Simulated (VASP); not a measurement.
# Rh: electric field gradients with PBEsol

Crystal: Rh.

```
Rh
1.0
     2.53610    0.00000    0.00000
     0.00000    2.53610    0.00000
     0.00000    0.00000    2.53610
Rh
1
Direct
  0.00000 0.00000 0.00000
```

This isn't the form of Rh at room conditions, which is fcc.

| Property | Result |
| --- | --- |
| Program | VASP 6.6.1 |
| Task | electric field gradients |
| Functional | PBEsol |
| Potentials or basis | VASP PAW PBE potentials, release 64 (Rh_pv) |
| Cutoff | 400 eV |
| k mesh | 14 × 14 × 14 |
| Occupations | fermi-dirac, width 0.08 eV |
| Spin | no spin polarisation |
| Dipole correction | no |
| Further INCAR settings | ALGO = Normal; EDIFF = 1e-08; NBANDS = 14 |

| Property | Result |
| --- | --- |
| Pressure | -9.3 GPa |
| Band gap on the k mesh | zero (an odd number of electrons rules out a gap without spin polarisation) |
| Largest electric field gradient by atom | under 0.05 V/Å² on every atom |

Levels at points of the mesh, in eV from the Fermi level:
```tsv
k point	band 3	band 4	band 5	band 6	band 7	band 8	band 9	band 10	band 11	band 12
(0.00, 0.00, 0.00)	-45.96	-6.82	-5.10	-5.10	0.76	0.76	0.76	16.71	16.71	16.71
(0.50, 0.00, 0.00)	-45.90	-4.47	-4.36	-1.34	-1.34	-0.08	0.96	6.11	17.45	21.06
(0.50, 0.50, 0.00)	-45.84	-5.55	-3.65	-0.94	-0.94	2.29	5.54	5.54	13.18	13.42
(0.50, 0.50, 0.50)	-46.50	-4.42	-4.42	-4.42	2.43	2.43	10.13	11.93	11.93	11.93
```

Run time: 15 s on 1 thread of Intel Xeon 8481C, on a shared host, peak memory 0.13 GiB.

Caveat: the cell stands under tension; the PAW data sets were made with another functional, which shifts forces and pressure a little.
